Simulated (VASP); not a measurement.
# MnO (Fm-3m) in VASP: notebook

MnO is run at these levels: PBE+U; tasks: single point.

All numbers are computed with VASP 6.6.1; they aren't measurements. Logs are shortened: lines on timing, memory, paths and dates and some standing lists are left out, and cuts for length are marked.

### 1 The cell of the first run

It takes space group Fm-3m (No. 225, cubic). The conventional cell has a = 4.434 Å, b = 4.434 Å, c = 4.434 Å, α = 90.00°, β = 90.00°, γ = 90.00°. Mn (site symmetry m-3m) has 6 O at 2.22 Å within 2.9 Å. O (site symmetry m-3m) has 6 Mn at 2.22 Å within 2.9 Å.

### 2 Single point, PBE+U, collinear spin, ferromagnetic start

Contents of INCAR:

```
SYSTEM = MnO
ALGO = Normal
EDIFF = 1E-6
ENCUT = 600
GGA = PE
GGA_COMPAT = .False.
ISIF = 2
ISMEAR = 0
ISPIN = 2
LASPH = .True.
LCHARG = .False.
LDAU = .True.
LDAUJ = 0 0
LDAUL = 2 -1
LDAUPRINT = 1
LDAUTYPE = 2
LDAUU = 3.9 0
LMAXMIX = 4
LORBIT = 11
LREAL = .False.
LWAVE = .False.
MAGMOM = 2.93 2.93 0 0
NBANDS = 31
NELM = 200
PREC = Accurate
SIGMA = 0.05
```

Contents of KPOINTS:

```
k-points
0
Gamma
  8 4 8
  0 0 0
```

Contents of POSCAR:

```
MnO
1.0
    0.0000000000      2.2172500000      2.2172500000
    4.4345000000      0.0000000000      4.4345000000
    2.2172500000      2.2172500000      0.0000000000
Mn O
2 2
Direct
    0.0000000000      0.0000000000      0.0000000000
    0.0000000000      0.5000000000      0.0000000000
    0.5000000000      0.2500000000      0.5000000000
    0.5000000000      0.7500000000      0.5000000000
```

Potentials or basis: VASP PAW PBE potentials, release 64 (Mn_pv, O).

Started as:

```sh
$ cat potpaw_PBE.64/Mn_pv/POTCAR potpaw_PBE.64/O/POTCAR > POTCAR
$ mpirun -np 1 vasp_std > vasp.out
```

OUTCAR:

```text
SYSTEM = MnO
   EDIFF = 1E-6
   ENCUT = 600
   GGA = PE
   ISIF = 2
   ISMEAR = 0
   ISPIN = 2
   LASPH = .True.
   LORBIT = 11
   LREAL = .False.
   NELM = 200
   PREC = Accurate

 ion  position               nearest neighbor table
   1  0.000  0.000  0.000-   4 2.22   3 2.22   4 2.22   3 2.22   4 2.22   3 2.22   2 3.14   2 3.14
                             2 3.14   2 3.14   2 3.14   2 3.14
   2  0.000  0.500  0.000-   3 2.22   3 2.22   4 2.22   3 2.22   4 2.22   4 2.22   1 3.14   1 3.14
                             1 3.14   1 3.14   1 3.14   1 3.14
   3  0.500  0.250  0.500-   1 2.22   1 2.22   2 2.22   1 2.22   2 2.22   2 2.22
   4  0.500  0.750  0.500-   2 2.22   1 2.22   2 2.22   1 2.22   2 2.22   1 2.22

  LATTYP: Found a trigonal (rhomboedric) cell.
 ALAT       =     5.4311311322
 COS(alpha) =     0.8333333333

  Lattice vectors:

 A1 = (   2.2172500000,  -4.4345000000,   2.2172500000)
 A2 = (   4.4345000000,  -2.2172500000,   2.2172500000)
 A3 = (   2.2172500000,  -2.2172500000,   4.4345000000)

Analysis of symmetry for initial positions (statically):
=====================================================================
 Subroutine PRICEL returns following result:

  LATTYP: Found a face centered cubic cell.
 ALAT       =     4.4345000000
[... 12 lines left out ...]
 Subroutine GETGRP returns: Found 12 space group operations
 (whereof 12 operations were pure point group operations)
 out of a pool of 12 trial point group operations.

The static configuration has the point symmetry D_3d.

Analysis of symmetry for dynamics (positions and initial velocities):
=====================================================================
 Subroutine PRICEL returns following result:

  LATTYP: Found a face centered cubic cell.
 ALAT       =     4.4345000000
[... 12 lines left out ...]
 Subroutine GETGRP returns: Found 12 space group operations
 (whereof 12 operations were pure point group operations)
 out of a pool of 12 trial point group operations.

The dynamic configuration has the point symmetry D_3d.

Analysis of structural, dynamic, and magnetic symmetry:
=====================================================================
 Subroutine PRICEL returns following result:

  LATTYP: Found a face centered cubic cell.
 ALAT       =     4.4345000000
[... 12 lines left out ...]
 Subroutine GETGRP returns: Found 12 space group operations
 (whereof 12 operations were pure point group operations)
 out of a pool of 12 trial point group operations.

The overall configuration has the point symmetry D_3d.

 Subroutine INISYM returns: Found 12 space group operations
 (whereof 12 operations are pure point group operations),
 and found     2 'primitive' translations

----------------------------------------------------------------------------------------

                                     Primitive cell

  volume of cell :      21.8009

  direct lattice vectors                    reciprocal lattice vectors
     0.000000000  2.217250000  2.217250000    -0.225504566  0.225504566  0.225504566
     2.217250000  0.000000000  2.217250000     0.225504566 -0.225504566  0.225504566
     2.217250000  2.217250000  0.000000000     0.225504566  0.225504566 -0.225504566

  length of vectors
     3.135665021  3.135665021  3.135665021     0.390585366  0.390585366  0.390585366

[... 162 lines left out ...]
  0.0000  0.0000 -0.0000  0.0000  0.0742

 occupancies and eigenvectors

  o =  0.0193  v =  0.0000  0.0000  0.0000  0.0000  0.0000 -0.0556 -0.6777  0.0000 -0.7333  0.0000      0.0000  0.0000  0.0000  0.0000  0.0000  0.0000  0.0000  0.0000  0.0000  0.0000
  o =  0.0193  v =  0.0000  0.0000  0.0000  0.0000  0.0000  0.8146 -0.4555 -0.0000  0.3591  0.0000      0.0000  0.0000  0.0000  0.0000  0.0000  0.0000  0.0000  0.0000  0.0000  0.0000
  o =  0.0193  v =  0.0000  0.0000  0.0000  0.0000  0.0000 -0.5774 -0.5774  0.0000  0.5774  0.0000      0.0000  0.0000  0.0000  0.0000  0.0000  0.0000  0.0000  0.0000  0.0000  0.0000
  o =  0.0742  v =  0.0000  0.0000  0.0000  0.0000  0.0000 -0.0000 -0.0000 -0.0045 -0.0000 -1.0000      0.0000  0.0000  0.0000  0.0000  0.0000  0.0000  0.0000  0.0000  0.0000  0.0000
  o =  0.0742  v =  0.0000  0.0000  0.0000  0.0000  0.0000  0.0000 -0.0000  1.0000  0.0000 -0.0045      0.0000  0.0000  0.0000  0.0000  0.0000  0.0000  0.0000  0.0000  0.0000  0.0000
  o =  0.9405  v =  0.5774  0.5774  0.0000 -0.5774 -0.0000  0.0000  0.0000  0.0000  0.0000  0.0000      0.0000  0.0000  0.0000  0.0000  0.0000  0.0000  0.0000  0.0000  0.0000  0.0000
  o =  0.9405  v =  0.4118  0.4047  0.0000  0.8165  0.0000  0.0000  0.0000  0.0000  0.0000  0.0000      0.0000  0.0000  0.0000  0.0000  0.0000  0.0000  0.0000  0.0000  0.0000  0.0000
  o =  0.9405  v = -0.7050  0.7091 -0.0000  0.0041  0.0000  0.0000  0.0000  0.0000  0.0000  0.0000      0.0000  0.0000  0.0000  0.0000  0.0000  0.0000  0.0000  0.0000  0.0000  0.0000
  o =  0.9776  v =  0.0000 -0.0000 -0.0000 -0.0000  1.0000  0.0000  0.0000  0.0000  0.0000  0.0000      0.0000  0.0000  0.0000  0.0000  0.0000  0.0000  0.0000  0.0000  0.0000  0.0000
  o =  0.9776  v = -0.0000  0.0000  1.0000 -0.0000  0.0000  0.0000  0.0000  0.0000  0.0000  0.0000      0.0000  0.0000  0.0000  0.0000  0.0000  0.0000  0.0000  0.0000  0.0000  0.0000

atom =   2  type =  1  l = 2

 onsite density matrix

spin component  1

  0.9405 -0.0000 -0.0000  0.0000 -0.0000
 -0.0000  0.9405  0.0000  0.0000 -0.0000
 -0.0000  0.0000  0.9776 -0.0000  0.0000
  0.0000  0.0000 -0.0000  0.9405 -0.0000
 -0.0000 -0.0000  0.0000 -0.0000  0.9776

spin component  2

  0.0193  0.0000  0.0000 -0.0000  0.0000
  0.0000  0.0193 -0.0000 -0.0000  0.0000
  0.0000 -0.0000  0.0742  0.0000 -0.0000
 -0.0000 -0.0000  0.0000  0.0193  0.0000
  0.0000  0.0000 -0.0000  0.0000  0.0742

 occupancies and eigenvectors

  o =  0.0193  v =  0.0000  0.0000  0.0000  0.0000  0.0000 -0.6421  0.7578  0.0000  0.1157 -0.0000      0.0000  0.0000  0.0000  0.0000  0.0000  0.0000  0.0000  0.0000  0.0000  0.0000
  o =  0.0193  v =  0.0000  0.0000  0.0000  0.0000  0.0000 -0.5043 -0.3039  0.0000 -0.8083  0.0000      0.0000  0.0000  0.0000  0.0000  0.0000  0.0000  0.0000  0.0000  0.0000  0.0000
  o =  0.0193  v =  0.0000  0.0000  0.0000  0.0000  0.0000 -0.5774 -0.5774 -0.0000  0.5774 -0.0000      0.0000  0.0000  0.0000  0.0000  0.0000  0.0000  0.0000  0.0000  0.0000  0.0000
  o =  0.0742  v =  0.0000  0.0000  0.0000  0.0000  0.0000 -0.0000 -0.0000 -0.0110 -0.0000 -0.9999      0.0000  0.0000  0.0000  0.0000  0.0000  0.0000  0.0000  0.0000  0.0000  0.0000
  o =  0.0742  v =  0.0000  0.0000  0.0000  0.0000  0.0000  0.0000 -0.0000  0.9999  0.0000 -0.0110      0.0000  0.0000  0.0000  0.0000  0.0000  0.0000  0.0000  0.0000  0.0000  0.0000
  o =  0.9405  v =  0.5774  0.5774 -0.0000 -0.5774 -0.0000  0.0000  0.0000  0.0000  0.0000  0.0000      0.0000  0.0000  0.0000  0.0000  0.0000  0.0000  0.0000  0.0000  0.0000  0.0000
  o =  0.9405  v =  0.3462  0.4673  0.0000  0.8135  0.0000  0.0000  0.0000  0.0000  0.0000  0.0000      0.0000  0.0000  0.0000  0.0000  0.0000  0.0000  0.0000  0.0000  0.0000  0.0000
  o =  0.9405  v = -0.7395  0.6696 -0.0000 -0.0699  0.0000  0.0000  0.0000  0.0000  0.0000  0.0000      0.0000  0.0000  0.0000  0.0000  0.0000  0.0000  0.0000  0.0000  0.0000  0.0000
  o =  0.9776  v = -0.0000  0.0000  1.0000 -0.0000  0.0000  0.0000  0.0000  0.0000  0.0000  0.0000      0.0000  0.0000  0.0000  0.0000  0.0000  0.0000  0.0000  0.0000  0.0000  0.0000
  o =  0.9776  v =  0.0000 -0.0000 -0.0000 -0.0000  1.0000  0.0000  0.0000  0.0000  0.0000  0.0000      0.0000  0.0000  0.0000  0.0000  0.0000  0.0000  0.0000  0.0000  0.0000  0.0000

 number of electron      38.0000001 magnetization       9.9999759

 Free energy of the ion-electron system (eV)
  ---------------------------------------------------
  ext. energy  EPLUGINS =         0.00000000
  ---------------------------------------------------
  free energy    TOTEN  =       -30.90478618 eV

  energy without entropy =      -30.90478435  energy(sigma->0) =      -30.90478527

 E-fermi :   7.1388     XC(G=0): -11.8429

 val. band max:        7.0152538982   @ k =   0.0000   0.0000   0.0000
 cond. band min:       7.2410419537   @ k =   0.0000   0.0000   0.0000
 fundamental gap:      0.2257880555
 Fermi energy:         7.1387787157

 spin component 1

 k-point     1 :       0.0000    0.0000    0.0000
  band No.  band energies     occupation
      1     -42.8158      1.00000
      2     -42.7587      1.00000
      3     -42.7587      1.00000
      4     -42.7502      1.00000
      5     -42.7502      1.00000
      6     -42.7502      1.00000
[... 1625 lines left out ...]
     30      21.6171      0.00000
     31      22.8361      0.00000

 [... further k-points ...]

------------------------ aborting loop because EDIFF is reached ----------------------------------------

  FORCE on cell =-STRESS in cart. coord.  units (eV):
  Direction    XX          YY          ZZ          XY          YZ          ZX
  --------------------------------------------------------------------------------------
  -------------------------------------------------------------------------------------
  Total        2.3970195      2.3970195      2.3970195     -0.0002441     -0.0002441      0.0002441
  in kB       88.0801757     88.0801757     88.0801757     -0.0089690     -0.0089690      0.0089690
  external PRESSURE =      88.0801757 kB  Pullay stress =       0.0000000 kB

 VOLUME and BASIS-vectors are now :
 -----------------------------------------------------------------------------
  energy-cutoff  :      600.00
  volume of cell :       43.60
      direct lattice vectors                 reciprocal lattice vectors
     0.000000000  2.217250000  2.217250000    -0.225504566  0.225504566  0.225504566
     4.434500000  0.000000000  4.434500000     0.112752283 -0.112752283  0.112752283
     2.217250000  2.217250000  0.000000000     0.225504566  0.225504566 -0.225504566

 POSITION                                       TOTAL-FORCE (eV/Angst)
 -----------------------------------------------------------------------------------
      0.00000      0.00000      0.00000        -0.000000      0.000000     -0.000000
      2.21725      0.00000      2.21725        -0.000000      0.000000     -0.000000
      2.21725      2.21725      2.21725        -0.000000     -0.000000      0.000000
      4.43450      2.21725      4.43450         0.000000     -0.000000     -0.000000
 -----------------------------------------------------------------------------------
    total drift:                                0.000000      0.000000      0.000000

  FREE ENERGIE OF THE ION-ELECTRON SYSTEM (eV)
  ---------------------------------------------------
  free  energy   TOTEN  =       -30.9047861824 eV

  energy  without entropy=      -30.9047843521  energy(sigma->0) =      -30.90478527

 total charge

# of ion       s       p       d       tot
------------------------------------------
    1        0.209   6.187   4.963  11.359
    2        0.209   6.187   4.963  11.359
    3        1.552   3.461   0.000   5.013
    4        1.552   3.461   0.000   5.013
--------------------------------------------------
tot          3.521  19.296   9.926  32.744

 magnetization (x)

# of ion       s       p       d       tot
------------------------------------------
    1        0.033   0.027   4.561   4.620
    2        0.033   0.027   4.561   4.620
    3        0.024   0.135   0.000   0.159
    4        0.024   0.135   0.000   0.159
--------------------------------------------------
tot          0.113   0.324   9.121   9.558
```

Run time: 2.2 min. Hardware: 1 thread of Intel Xeon 8481C, shared host; peak memory 0.27 GiB.

Results:

```yaml
Free_energy: -30.9048 eV
Pressure: 8.8 GPa
Band_gap_on_the_k_mesh: 0.23 eV
Net_moment: 10.00 μB per cell
Site_moments: Mn +4.62; O +0.16 μB
Valence_electrons_inside_the_program's_atomic_spheres: Mn 11.36; O 5.01
```

Levels at points of the mesh, in eV from the valence-band top:
Spin up:
| k point | band 22 | band 23 | band 24 | band 25 | band 26 | band 27 |
| --- | --- | --- | --- | --- | --- | --- |
| (0.00, 0.00, 0.00) | -2.55 | 0.00 | 0.00 | 0.23 | 4.16 | 8.52 |
| (0.50, 0.00, 0.00) | -2.55 | 0.00 | 0.00 | 4.16 | 5.67 | 8.52 |
| (0.00, 0.50, 0.00) | -1.04 | -1.04 | -1.04 | 2.92 | 2.92 | 10.39 |
| (0.50, 0.50, 0.00) | -1.58 | -1.29 | -1.29 | 6.21 | 6.21 | 8.49 |
Spin down:
```csv
k point,band 11,band 12,band 13,band 14,band 15,band 16,band 17,band 18
"(0.00, 0.00, 0.00)",-3.75,-2.53,-2.53,-2.53,1.60,3.15,3.15,3.15
"(0.50, 0.00, 0.00)",-3.75,-3.75,-3.53,-3.53,1.23,4.27,4.42,4.49
"(0.00, 0.50, 0.00)",-3.21,-3.21,-3.21,-3.21,3.19,3.19,3.82,3.82
"(0.50, 0.50, 0.00)",-4.30,-4.30,-3.65,-3.65,2.71,2.71,4.59,4.59
```

Eigenvalues of the final occupation matrices:
```
    site  spin  trace               eigenvalues
site 1 d     1   4.78  0.94 0.94 0.94 0.98 0.98
site 1 d     2   0.21  0.02 0.02 0.02 0.07 0.07
site 2 d     1   4.78  0.94 0.94 0.94 0.98 0.98
site 2 d     2   0.21  0.02 0.02 0.02 0.07 0.07
```

Caveat: the cell stands under pressure; the run started ferromagnetic, and an antiferromagnetic order may lie lower in energy. The state reached can hang on the start; a lower one may exist.

### 3 Single point, PBE+U, collinear spin

Contents of INCAR:

```
PREC     = Accurate       # precision mode
ENCUT    = 600            # plane-wave cutoff, eV
EDIFF    = 1E-6           # SCF threshold, eV
ISMEAR   = 0              # smearing method
SIGMA    = 0.05           # smearing width, eV
LREAL    = False          # projectors in reciprocal space
LASPH    = True           # aspherical terms in the spheres
NELM     = 200            # most SCF steps
ALGO     = Normal         # electronic algorithm
ISIF     = 2              # what is computed and relaxed
LWAVE    = False          # write WAVECAR
LCHARG   = False          # write CHGCAR
ISPIN    = 2              # spin polarisation
MAGMOM   = 4.5 0 0 0      # initial moments
LORBIT   = 11             # projections on sites
LMAXMIX  = 4              # l up to which the mixer works
LDAU     = True           # DFT+U
LDAUTYPE = 2            
LDAUL    = 2 -1           # shell
LDAUU    = 3.9 0          # U, eV
LDAUJ    = 0 0          
LDAUPRINT= 1            
GGA      = PE             # functional
NBANDS   = 31             # bands
GGA_COMPAT= False
```

Contents of KPOINTS:

```
Automatic mesh
0
Gamma
  8 4 8
```

POSCAR is that of step 2.

Potentials or basis: VASP PAW PBE potentials, release 64 (Mn_pv, O).

Started as:

```sh
$ cat potpaw_PBE.64/Mn_pv/POTCAR potpaw_PBE.64/O/POTCAR > POTCAR
$ mpirun -np 1 vasp_std > vasp.out
```

Wall time 3.4 min (1 thread of Intel Xeon 8481C, shared host); peak memory 0.27 GiB.

Results (log left out):

```
Free energy                                           : -27.5298 eV
Pressure                                              : -9.8 GPa
Net moment                                            : 6.30 μB per cell
Site moments                                          : Mn +4.55, +1.49; O +0.03 μB
Valence electrons inside the program's atomic spheres : Mn 11.35, 11.40; O 4.97
```

Stress tensor (GPa, compression positive):
```
-9.83 -0.41  0.41
-0.41 -9.83 -0.41
 0.41 -0.41 -9.83
```

Levels at points of the mesh, in eV from the Fermi level:
Spin up:
| k point | band 18 | band 19 | band 20 | band 21 | band 22 | band 23 | band 24 | band 25 | band 26 | band 27 |
| --- | --- | --- | --- | --- | --- | --- | --- | --- | --- | --- |
| (0.00, 0.00, 0.00) | -4.10 | -4.10 | -3.01 | -3.01 | -2.70 | -0.64 | 0.71 | 0.71 | 3.37 | 7.55 |
| (0.50, 0.00, 0.00) | -3.56 | -3.54 | -2.87 | -2.85 | -2.46 | 0.85 | 0.89 | 3.32 | 4.91 | 7.58 |
| (0.00, 0.50, 0.00) | -3.71 | -3.71 | -2.94 | -2.28 | -2.28 | 0.37 | 0.37 | 1.89 | 2.07 | 9.57 |
| (0.50, 0.50, 0.00) | -3.73 | -3.39 | -2.75 | -2.62 | -2.50 | 0.37 | 0.50 | 5.25 | 5.43 | 7.50 |
Spin down:
| k point | band 14 | band 15 | band 16 | band 17 | band 18 | band 19 |
| --- | --- | --- | --- | --- | --- | --- |
| (0.00, 0.00, 0.00) | -4.04 | -2.17 | -0.12 | -0.12 | 0.11 | 1.30 |
| (0.50, 0.00, 0.00) | -5.01 | -2.43 | -0.33 | 0.61 | 1.85 | 1.89 |
| (0.00, 0.50, 0.00) | -4.69 | -2.15 | 0.07 | 0.07 | 1.78 | 1.78 |
| (0.50, 0.50, 0.00) | -5.11 | -2.09 | 0.04 | 0.63 | 1.39 | 1.84 |

Eigenvalues of the final occupation matrices:
```tsv
site	spin	trace	eigenvalues
site 1 d	1	4.75	0.94 0.94 0.94 0.96 0.96
site 1 d	2	0.24	0.03 0.03 0.04 0.07 0.07
site 2 d	1	3.26	0.23 0.23 0.93 0.94 0.94
site 2 d	2	1.79	0.09 0.09 0.35 0.35 0.90
```

Caveat: the cell stands under tension.
